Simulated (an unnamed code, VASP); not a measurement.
**SiC in VASP and in the unnamed code**

```
Si C
1.0
     3.00773   -0.04184    0.01144
    -1.54010    2.77884    0.00849
     0.05614    0.08051   14.59739
Si C
6 6
Direct
  0.01147 0.02587 0.10189
  0.91415 0.95336 0.62253
  0.34587 0.63377 0.29686
  0.66979 0.29757 0.79609
  0.36716 0.71087 0.96205
  0.69353 0.32190 0.45998
  0.03402 0.01640 0.99619
  0.02402 0.01692 0.50671
  0.30999 0.68056 0.18036
  0.68532 0.32863 0.66481
  0.29120 0.68387 0.83913
  0.65348 0.33029 0.32340
```

Change from the starting cell: all atoms moved at random, sigma 0.1 Å a component, cell strained at random, sigma 0.03; relaxed back.

Alike in both runs: task relaxation of the atoms; functional r2SCAN; k mesh 12 × 12 × 2; occupations gaussian, width 0.05 eV; no spin polarisation.

```csv
,VASP,unnamed code
version,VASP 6.6.1,unnamed code
potentials or method,"VASP PAW PBE potentials, release 64 (Si, C)","scalar-relativistic, plane waves, PAW"
plane-wave cutoff (eV),520,500
valence electrons in the cell,48,48
```

The unnamed code gave:

* gap on the k mesh at the Fermi level, each at its own relaxed structure (eV): 1.68

Q: What did VASP give for the same quantities?

A: gap on the k mesh at the Fermi level, each at its own relaxed structure (eV): 1.69.

VASP's potentials were made for PBE, not for r2SCAN. The unnamed code's warnings: stress scf threshold loose.

Run times:

- unnamed code: 257 s of wall time on 2 threads of an Intel Xeon Platinum 8488C (Sapphire Rapids), started by `dft run input.yaml --threads 2 --pin off --max-ram 5120MiB --backend cpu --events-out ev --progress --plain --runs-dir out`.

Each time is that of a single run on a shared host, so it is rough. The unnamed code's time covers its whole relaxation, of 5 steps. The unnamed code was a development build.
